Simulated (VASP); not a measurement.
A run of VASP 6.6.1 is set up as follows.

Contents of INCAR:

```
SYSTEM = HfSn3S8
PREC = Accurate ; ENCUT = 520
EDIFF = 1E-6 ; ISMEAR = 0
SIGMA = 0.02 ; LREAL = .False.
LASPH = .True. ; NELM = 80
ALGO = Normal ; ISIF = 2
LWAVE = .False. ; LCHARG = .True.
GGA = PE ; LELF = .True.
LVHAR = .True. ; NBANDS = 62
```

Contents of KPOINTS:

```
Automatic mesh
0
Gamma
  12 12 1
  0 0 0
```

POSCAR

```
HfSn3S8
1.0
    3.6897011087      0.0000000289      0.0000000000
   -1.8448505793      3.1953748781      0.0000000000
    0.0000000000      0.0000000000     27.2738744000
Hf Sn S
1 3 8
Direct
    0.0000000000      0.0000000000      0.5000000000
    0.0000000000      0.0000000000      0.0000000000
    0.0000000000      0.0000000000      0.2515910000
    0.0000000000      0.0000000000      0.7484090000
    0.3333333333      0.6666666667      0.0543560000
    0.3333333333      0.6666666667      0.3059480000
    0.3333333333      0.6666666667      0.5524010000
    0.3333333333      0.6666666667      0.8027650000
    0.6666666667      0.3333333333      0.1972350000
    0.6666666667      0.3333333333      0.4475990000
    0.6666666667      0.3333333333      0.6940520000
    0.6666666667      0.3333333333      0.9456440000
```

Potentials or basis: VASP PAW PBE potentials, release 64 (Hf_pv, Sn_d, S).

Run with:

```console
$ cat potpaw_PBE.64/Hf_pv/POTCAR potpaw_PBE.64/Sn_d/POTCAR potpaw_PBE.64/S/POTCAR > POTCAR
$ mpirun -np 1 vasp_std > vasp.out
```

Problem. What does it give for the largest force?

Solution. 0.068 eV/Å.

Problem. Estimate the band gap on the k mesh.

Solution. 1.23 eV (least direct gap 1.76 eV).

Stress tensor (GPa, compression positive):
```
-0.22  0.00  0.00
 0.00 -0.22  0.00
 0.00  0.00 -0.12
```

Caveat: spin-orbit coupling is left out, which moves the levels of the heavy elements; this functional lacks dispersion, which binds layers or chains, so the pressure and a relaxed spacing across them are unreliable. A k mesh can miss the band edges.

Run time: the PBE single point behind this (12 atoms in its input) needed 11 min on one MPI rank of Intel Xeon (Emerald Rapids). The host was shared with other jobs, which can slow a run.
